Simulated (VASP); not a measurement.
# GeCl3 (P4/mmm) in VASP: relaxation of cell and atoms with PBE

Aim: the relaxation of cell and atoms of GeCl3 with PBE.

All numbers are computed with VASP 6.6.1; they aren't measurements. Logs are shortened: lines on timing, memory, paths and dates and some standing lists are left out, and cuts for length are marked.

**1. The cell of the first run**

Symmetry: P4/mmm, No. 123, tetragonal system. Conventional cell: a = 2.801 Å, b = 2.801 Å, c = 12.997 Å, α = 90.00°, β = 90.00°, γ = 90.00°. Ge (site symmetry 4/mmm) has 2 Cl at 2.54 Å and 4 Ge at 2.80 Å within 3.4 Å. Cl (site symmetry 4mm) has 1 Ge at 2.54 Å and 4 Cl at 2.80 Å within 3.4 Å. Cl (site symmetry 4/mmm) has 4 Cl at 2.80 Å within 3.7 Å.

The cell was generated, and may not be a known phase.

**2. Relaxation of cell and atoms, PBE**

The input, INCAR:

```
SYSTEM = GeCl3
ALGO = Normal ; EDIFF = 1E-7
EDIFFG = -0.01 ; ENCUT = 600
GGA = PE ; IBRION = 2
ISIF = 3 ; ISMEAR = 0
LASPH = .True. ; LCHARG = .False.
LREAL = .False. ; LWAVE = .False.
NELM = 60 ; NSW = 100
PREC = Accurate ; SIGMA = 0.1
```

The input, KPOINTS:

```
k-points
0
Gamma
  16 16 4
  0 0 0
```

The input, POSCAR:

```
GeCl3
1.0
    2.8008074628      0.0000000000      0.0000000000
    0.0000000000      2.8008074628      0.0000000000
    0.0000000000      0.0000000000     12.9973993206
Ge Cl
1 3
Direct
    0.0000000000      0.0000000000      0.0000000000
    0.0000000000      0.0000000000      0.1953924734
    0.0000000000      0.0000000000      0.5000000000
    0.0000000000      0.0000000000      0.8046075266
```

Potentials or basis: VASP PAW PBE potentials, release 64 (Ge_d, Cl).

Command:

```sh
$ cat potpaw_PBE.64/Ge_d/POTCAR potpaw_PBE.64/Cl/POTCAR > POTCAR
$ mpirun -np 1 vasp_std > vasp.out
```

OUTCAR:

```text
SYSTEM = GeCl3
   EDIFF = 1E-7
   EDIFFG = -0.01
   ENCUT = 600
   GGA = PE
   IBRION = 2
   ISIF = 3
   ISMEAR = 0
   LASPH = .True.
   LREAL = .False.
   NELM = 60
   NSW = 100
   PREC = Accurate

 ion  position               nearest neighbor table
   1  0.000  0.000  0.000-   2 2.54   4 2.54
   2  0.000  0.000  0.195-   1 2.54
   3  0.000  0.000  0.500-
   4  0.000  0.000  0.805-   1 2.54

  LATTYP: Found a simple tetragonal cell.
 ALAT       =     2.8008074628
 C/A-ratio  =     4.6405900774

  Lattice vectors:

 A1 = (   2.8008074628,   0.0000000000,   0.0000000000)
 A2 = (   0.0000000000,   2.8008074628,   0.0000000000)
 A3 = (   0.0000000000,   0.0000000000,  12.9973993206)

Analysis of symmetry for initial positions (statically):
=====================================================================
 Subroutine PRICEL returns:
 Original cell was already a primitive cell.

 Routine SETGRP: Setting up the symmetry group for a
 simple tetragonal supercell.

 Subroutine GETGRP returns: Found 16 space group operations
 (whereof 16 operations were pure point group operations)
 out of a pool of 16 trial point group operations.

The static configuration has the point symmetry D_4h.

Analysis of symmetry for dynamics (positions and initial velocities):
=====================================================================
 Subroutine PRICEL returns:
 Original cell was already a primitive cell.

 Routine SETGRP: Setting up the symmetry group for a
 simple tetragonal supercell.

 Subroutine GETGRP returns: Found 16 space group operations
 (whereof 16 operations were pure point group operations)
 out of a pool of 16 trial point group operations.

The dynamic configuration has the point symmetry D_4h.

 Subroutine INISYM returns: Found 16 space group operations
 (whereof 16 operations are pure point group operations),
 and found     1 'primitive' translations

----------------------------------------------------------------------------------------

                                     Primitive cell

  volume of cell :     101.9584

  direct lattice vectors                    reciprocal lattice vectors
     2.800807463  0.000000000  0.000000000     0.357039894  0.000000000  0.000000000
     0.000000000  2.800807463  0.000000000     0.000000000  0.357039894  0.000000000
     0.000000000  0.000000000 12.997399321     0.000000000  0.000000000  0.076938469

  length of vectors
     2.800807463  2.800807463 12.997399321     0.357039894  0.357039894  0.076938469

  position of ions in fractional coordinates (direct lattice)
     0.000000000  0.000000000  0.000000000
     0.000000000  0.000000000  0.195392473
     0.000000000  0.000000000  0.500000000
     0.000000000  0.000000000  0.804607527

  ion indices of the primitive-cell ions
   primitive index   ion index
                 1           1
                 2           2
                 3           3
                 4           4

----------------------------------------------------------------------------------------

 KPOINTS: k-points

Automatic generation of k-mesh.
 Grid dimensions read from file:
 generate k-points for:   16   16    4

 Generating k-lattice:

  Cartesian coordinates                     Fractional coordinates (reciprocal lattice)
     0.022314993  0.000000000  0.000000000     0.062500000  0.000000000  0.000000000
     0.000000000  0.022314993  0.000000000     0.000000000  0.062500000  0.000000000
     0.000000000  0.000000000  0.019234617     0.000000000  0.000000000  0.250000000

  Length of vectors
     0.022314993  0.022314993  0.019234617

  Shift w.r.t. Gamma in fractional coordinates (k-lattice)
     0.000000000  0.000000000  0.000000000

 Subroutine IBZKPT returns following result:
 ===========================================

 Found    135 irreducible k-points:

 Following reciprocal coordinates:
            Coordinates               Weight
  0.000000  0.000000  0.000000      1.000000
  0.062500  0.000000  0.000000      4.000000
  0.125000  0.000000  0.000000      4.000000
  0.187500  0.000000  0.000000      4.000000
  0.250000  0.000000  0.000000      4.000000
  0.312500  0.000000  0.000000      4.000000
[... 16 lines left out ...]
  0.437500  0.125000  0.000000      8.000000
  0.500000  0.125000  0.000000      4.000000
 [... further k-points ...]
   k-points           NKPTS =    135   k-points in BZ     NKDIM =    135   number of bands    NBANDS=     21
   number of dos      NEDOS =    301   number of ions     NIONS =      4
   total plane-waves  NPLWV =  62208
   dimension x,y,z NGX =    24 NGY =   24 NGZ =  108
   dimension x,y,z NGXF=    48 NGYF=   48 NGZF=  216
   ions per type =               1   3
   NGX,Y,Z   is equivalent  to a cutoff of  14.25, 14.25, 13.81 a.u.
   NGXF,Y,Z  is equivalent  to a cutoff of  28.49, 28.49, 27.63 a.u.
 SYSTEM =  GeCl3
   PREC   = accura    normal or accurate (medium, high low for compatibility)
   ISTART =      0    job   : 0-new  1-cont  2-samecut
   ICHARG =      2    charge: 1-file 2-atom 10-const
   ISPIN  =      1    spin polarized calculation?
   LNONCOLLINEAR =      F non collinear calculations
   LSORBIT =      F    spin-orbit coupling
   LASPH  =      T    aspherical Exc in radial PAW
   ENCUT  =  600.0 eV  44.10 Ry    6.64 a.u.   5.59  5.59 25.96*2*pi/ulx,y,z
   NELM   =     60;   NELMIN=  2; NELMDL= -5     # of ELM steps
   EDIFF  = 0.1E-06   stopping-criterion for ELM
   LREAL  =      F    real-space projection
   EDIFFG = -.1E-01   stopping-criterion for IOM
   NSW    =    100    number of steps for IOM
   IBRION =      2    ionic relax: 0-MD 1-quasi-New 2-CG
   NFREE  =      1    steps in history (QN), initial steepest desc. (CG)
   ISIF   =      3    stress and relaxation
   ISYM   =      2    0-nonsym 1-usesym 2-fastsym
   POTIM  = 0.5000    time-step for ionic-motion
   TEBEG  =    0.0;   TEEND  =   0.0 temperature during run
   PSTRESS=    0.0 pullay stress
   NELECT =      35.0000    total number of electrons
   NUPDOWN=      -1.0000    fix difference up-down
   EMIN   =  10.00;   EMAX   =-10.00  energy-range for DOS
   EFERMI =   0.00;   METHOD = LEGACY
   ISMEAR =     0;   SIGMA  =   0.10  broadening in eV -4-tet -1-fermi 0-gaus
   EFERMI_NEDOS =   21; number of points for ismear=-14 and -15
   IALGO  =     38    algorithm
   IMIX   =      4    mixing-type and parameters
     AMIX     =   0.40;   BMIX     =  1.00
     AMIX_MAG =   1.60;   BMIX_MAG =  1.00
  volume/ion in A,a.u.               =      25.49       172.01
  Fermi-wavevector in a.u.,A,eV,Ry     =   1.146278  2.166151 17.877411  1.313953
  Thomas-Fermi vector in A             =   2.282963
   LORBIT       =      0    0 simple, 1 ext, 2 COOP (PROOUT), +10 PAW based schemes
   GGA     = PE    functional components
   LHFCALC =     F    Hartree Fock is set to
   AEXX    =    0.0000 exact exchange contribution
   IVDW    =     0    specifies the selected vdW correction
   LEPSILON=     F    determine dielectric tensor
   LRPA    =     F    only Hartree local field effects (RPA)
 conjugate gradient relaxation of ions
 non-spin polarized calculation
 Gauss-broadening in eV      SIGMA  =   0.10
  energy-cutoff  :      600.00
  volume of cell :      101.96
 maximum number of plane-waves:      3444
 NGX is ok and might be reduce to    24

--------------------------------------- Ionic step        1  -------------------------------------------

 number of electron      34.9999997 magnetization

 Free energy of the ion-electron system (eV)
  ---------------------------------------------------
  ext. energy  EPLUGINS =         0.00000000
  ---------------------------------------------------
  free energy    TOTEN  =        -9.33466000 eV

  energy without entropy =       -9.32072228  energy(sigma->0) =       -9.32769114

------------------------ aborting loop because EDIFF is reached ----------------------------------------

  FORCE on cell =-STRESS in cart. coord.  units (eV):
  Direction    XX          YY          ZZ          XY          YZ          ZX
  --------------------------------------------------------------------------------------
  -------------------------------------------------------------------------------------
  Total        0.3032040      0.3032040     -0.3079712      0.0000000     -0.0000000      0.0000000
  in kB        4.7645567      4.7645567     -4.8394684      0.0000000     -0.0000000      0.0000000
  external PRESSURE =       1.5632150 kB  Pullay stress =       0.0000000 kB
[... 95 lines left out ...]
  FREE ENERGIE OF THE ION-ELECTRON SYSTEM (eV)
  ---------------------------------------------------
  free  energy   TOTEN  =        -9.3375772762 eV

  energy  without entropy=       -9.3243394221  energy(sigma->0) =       -9.33095835

[... ionic steps 4 to 12 ...]

--------------------------------------- Ionic step       13  -------------------------------------------

 number of electron      34.9999995 magnetization

------------------------ aborting loop because EDIFF is reached ----------------------------------------

  FORCE on cell =-STRESS in cart. coord.  units (eV):
  Direction    XX          YY          ZZ          XY          YZ          ZX
  --------------------------------------------------------------------------------------
  -------------------------------------------------------------------------------------
  Total       -0.0715565     -0.0715565     -0.0692552      0.0000000      0.0000000      0.0000000
  in kB       -1.0821478     -1.0821478     -1.0473456      0.0000000      0.0000000      0.0000000
  external PRESSURE =      -1.0705470 kB  Pullay stress =       0.0000000 kB
[... 61 lines left out ...]
  energy  without entropy=       -9.3269117197  energy(sigma->0) =       -9.33383120

--------------------------------------- Ionic step       15  -------------------------------------------

 number of electron      34.9999997 magnetization

 Free energy of the ion-electron system (eV)
  ---------------------------------------------------
  ext. energy  EPLUGINS =         0.00000000
  ---------------------------------------------------
  free energy    TOTEN  =        -9.34077383 eV

  energy without entropy =       -9.32690426  energy(sigma->0) =       -9.33383905

 E-fermi :   1.0193     XC(G=0):  -8.3300

 val. band max:        1.0189582326   @ k =   0.3125   0.0000   0.5000
 cond. band min:       1.0334570262   @ k =   0.0000   0.0000   0.0000
 fundamental gap:      0.0144987936
 Fermi energy:         1.0193247209

 k-point     1 :       0.0000    0.0000    0.0000
  band No.  band energies     occupation
      1     -23.5143      2.00000
      2     -23.5086      2.00000
      3     -23.4157      2.00000
      4     -23.4157      2.00000
      5     -23.3418      2.00000
      6     -14.7923      2.00000
[... 550 lines left out ...]
      5     -23.3621      2.00000
      6     -13.4069      2.00000
[... 13 lines left out ...]
     20       6.1803      0.00000
     21       7.1112      0.00000

 [... further k-points ...]

------------------------ aborting loop because EDIFF is reached ----------------------------------------

  FORCE on cell =-STRESS in cart. coord.  units (eV):
  Direction    XX          YY          ZZ          XY          YZ          ZX
  --------------------------------------------------------------------------------------
  -------------------------------------------------------------------------------------
  Total       -0.0147618     -0.0147618      0.0062364      0.0000000      0.0000000      0.0000000
  in kB       -0.2230209     -0.2230209      0.0942200      0.0000000      0.0000000      0.0000000
  external PRESSURE =      -0.1172739 kB  Pullay stress =       0.0000000 kB
[... 19 lines left out ...]
  FREE ENERGIE OF THE ION-ELECTRON SYSTEM (eV)
  ---------------------------------------------------
  free  energy   TOTEN  =        -9.3407738348 eV

  energy  without entropy=       -9.3269042560  energy(sigma->0) =       -9.33383905

 reached required accuracy - stopping structural energy minimisation
```

Wall time 35 min (1 thread of Intel Xeon 8259CL, shared host); peak memory 0.45 GiB.

Results:

```
Free energy                           : -9.3408 eV
Relaxed volume                        : 26.51 Å³/atom
Relaxed cell                          : a = 2.821 Å, b = 2.821 Å, c = 13.324 Å, α = 90.00°, β = 90.00°, γ = 90.00°
Space group after relaxing (to 0.1 Å) : P4/mmm (No. 123)
Energy gained by relaxing             : 1.5 meV/atom
Ionic steps                           : 15
Pressure after relaxing               : 0.0 GPa
Band gap on the k mesh                : zero (an odd number of electrons rules out a gap without spin polarisation)
```

Forces on the atoms (eV/Å):
```
Ge   0.000  0.000  0.000
Cl   0.000  0.000  0.003
Cl   0.000  0.000  0.000
Cl   0.000  0.000 -0.003
```

The path:
```
step  energy change (eV)  largest force (eV/Å)  pressure (GPa)  volume (Å³)
   1              0.0000                0.0887            0.16       101.96
   2             -0.0030                0.0549            0.10       102.32
   3             -0.0029                0.0159           -0.03       103.02
   4             -0.0039                0.0221            0.00       102.67
   5             -0.0039                0.0237            0.02       102.65
   6             -0.0040                0.0238            0.01       102.72
   7             -0.0043                0.0246           -0.02       102.93
   8             -0.0046                0.0263           -0.06       103.34
   9             -0.0052                0.0300           -0.10       104.16
  10             -0.0055                0.0361           -0.22       105.82
  11             -0.0056                0.0338           -0.21       105.83
  12             -0.0058                0.0279           -0.17       105.87
  13             -0.0060                0.0158           -0.11       105.94
  14             -0.0061                0.0099            0.03       106.09
  15             -0.0061                0.0027           -0.01       106.05
```

Final structure:
```
CELL_PARAMETERS angstrom
2.82124 0.00000 0.00000
0.00000 2.82124 0.00000
0.00000 0.00000 13.32371
ATOMIC_POSITIONS crystal
Ge 0.00000 0.00000 0.00000
Cl 0.00000 0.00000 0.18837
Cl 0.00000 0.00000 0.50000
Cl 0.00000 0.00000 0.81163
```

Caveat: this functional lacks dispersion, which binds layers or chains, so the pressure and a relaxed spacing across them are unreliable; an odd number of electrons without spin polarisation forces a metal; a magnetic or distorted state may lie lower.
